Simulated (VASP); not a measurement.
A run of VASP 6.6.1 is set up as follows.

INCAR

```
SYSTEM = Sn3W
ALGO = Fast
EDIFF = 1E-6
ENCUT = 520
GGA = PE
ISIF = 2
ISMEAR = 0
LASPH = .TRUE.
LCHARG = .FALSE.
LREAL = .FALSE.
LWAVE = .FALSE.
NBANDS = 36
NELM = 100
PREC = Accurate
SIGMA = 0.1
```

KPOINTS

```
k-points
0
G
  10 10 10
  0 0 0
```

File POSCAR:

```
Sn3W
1.0
    4.4680642844      0.0000000000      0.0000000000
    0.0000000000      4.4680642844      0.0000000000
    0.0000000000      0.0000000000      4.4680642844
Sn W
3 1
Direct
    0.0000000000      0.5000000000      0.5000000000
    0.5000000000      0.0000000000      0.5000000000
    0.5000000000      0.5000000000      0.0000000000
    0.0000000000      0.0000000000      0.0000000000
```

Potentials or basis: VASP PAW PBE potentials, release 64 (Sn_d, W_sv).

Command:

```console
$ cat potpaw_PBE.64/Sn_d/POTCAR potpaw_PBE.64/W_sv/POTCAR > POTCAR
$ mpirun -np 1 vasp_std > vasp.out
```

Task: What does it give for the band gap on the k mesh?

Result: Zero (bands 28 and 29 overlap by 0.75 eV).

Task: What does it give for the pressure?

Result: 0.0 GPa.

Caveat: spin-orbit coupling is left out, which moves the levels of the heavy elements.

Cost: a run of the PBE single point behind this (4 atoms in its input) took 82 s on one MPI rank of Intel Xeon 6975P-C (Granite Rapids). The host was shared, so the time is rough.
